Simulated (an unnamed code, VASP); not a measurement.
Ta in VASP and in the unnamed code

INCAR

```
SYSTEM = Ta
ALGO = Normal
EDIFF = 1E-7
EDIFFG = -0.04
ENCUT = 500
GGA = PE
GGA_COMPAT = .FALSE.
IBRION = 2
ISIF = 3
ISMEAR = 0
LASPH = .TRUE.
LCHARG = .FALSE.
LREAL = .FALSE.
LWAVE = .FALSE.
NELM = 120
NELMIN = 4
NSW = 90
PREC = Accurate
SIGMA = 0.1
```

The input KPOINTS:

```
k-points
0
G
  6 6 4
  0 0 0
```

File POSCAR:

```
Ta
1.0
    2.8570973200      0.0000000000      0.0000000000
    0.0000000000      3.0165905300      0.0000000000
    0.0000000000      0.0000000000      4.0673301500
Ta
1
Direct
    0.5000000000      0.0000000000      0.5000000000
```

Input for the unnamed code:

```yaml
crystal:
  lattice:
    - [2.85709732, 0.0, 0.0]
    - [0.0, 3.01659053, 0.0]
    - [0.0, 0.0, 4.06733015]
  atoms:
    - { symbol: Ta, position: [0.5, 0.0, 0.5] }
basis:
  ecutwfc: 420
kpoints:
  mp_grid: { grid: [6, 6, 4] }
hamiltonian:
  xc: pbe
scf:
  occupations: { method: gaussian, width: 0.1 }
  lower_state_search: "off"
output:
  forces: true
  stress: true
  eigenvalues: true
relax:
  adjacent_minimum: "off"
  f_tol: 0.04
  max_steps: 70
  cell: { stress_tol: 0.4 }
```

Alike in both runs: task relaxation of cell and atoms; functional PBE; k mesh 6 × 6 × 4; occupations gaussian, width 0.1 eV; no spin polarisation.

|  | VASP | unnamed code |
| --- | --- | --- |
| version | VASP 6.6.1 | unnamed code |
| potentials or method | VASP PAW PBE potentials, release 64 (Ta_pv) | scalar-relativistic, plane waves, PAW |
| plane-wave cutoff (eV) | 500 | 420 |
| valence electrons in the cell | 11 | 13 |

The unnamed code gave:

```
gap on the k mesh at the Fermi level, each at its own relaxed structure (eV)  : none
relaxed volume (Å³/atom)                                                      : 20.86
relaxed length of the cell vector where the two differ most in proportion (Å) : 2.728
```

What did VASP give for the same quantities?

gap on the k mesh at the Fermi level, each at its own relaxed structure (eV): none; relaxed volume (Å³/atom): 20.88; relaxed length of the cell vector where the two differ most in proportion (Å): 2.729.

A gap of «none» marks a metal or a gap that the smearing closes. VASP's potentials hold 11 valence electrons a cell and the unnamed code's 13, so a difference there can come from the potentials and not from the codes.

The k mesh is coarse, so the values compare programs but aren't converged. Neither program's run includes spin-orbit coupling. Noted on VASP's run: the volume moved by over 15 %.

Run times:

- unnamed code: 10 s of wall time on 1 thread of an Intel Xeon at 2.7 GHz, started by `dft run input.yaml --threads 1 --pin off --max-ram 2560MiB --backend cpu --events-out ev --progress --plain --runs-dir out`.

Each run was timed once on a host shared with other jobs, which can slow it. The unnamed code's time covers its whole relaxation, of 11 steps. The unnamed code was a development build.
